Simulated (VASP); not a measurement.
The system is GaAs.

```
Ga As
1.0
     0.00000    2.83308    2.83308
     2.83308    0.00000    2.83308
     2.83308    2.83308    0.00000
Ga As
1 1
Cartesian
  0.0000 0.0000 0.0000
  1.4165 1.4165 1.4165
```

Base run:

- Program: VASP 6.6.1
- Functional: PBE
- Potentials or basis: VASP PAW PBE potentials, release 64 (Ga_d, As)
- Cutoff: 500 eV
- k mesh: 8 × 8 × 8
- Occupations: gaussian, width 0.01 eV
- Spin: no spin polarisation

Its results: band gap on the k mesh 0.47 eV, direct; pressure 2.9 GPa.

Problem. After a change of settings the same cell gave: band gap on the k mesh 1.41 eV, direct; pressure 0.5 GPa. Which change was it?
A. k mesh from 8 × 8 × 8 to 12 × 12 × 12
B. k mesh from 8 × 8 × 8 to 10 × 10 × 10
C. k mesh from 8 × 8 × 8 to 16 × 16 × 16
D. functional from PBE to HSE06; cutoff from 500 eV to 400 eV; k mesh from 8 × 8 × 8 to 4 × 4 × 4

Solution. D.

Caveats: some runs use coarse meshes; the PAW data sets were made with another functional, which shifts forces and pressure a little (some runs).

Wall time of the runs with 2 atoms in the input: PBE single point (4 runs), 16 to 74 s each; HSE06 single point, 4.3 min. They ran on one MPI rank of Intel Xeon Platinum 8375C (Ice Lake). Each time covers all that its run computed. The hosts were shared with other jobs, which can slow a run.
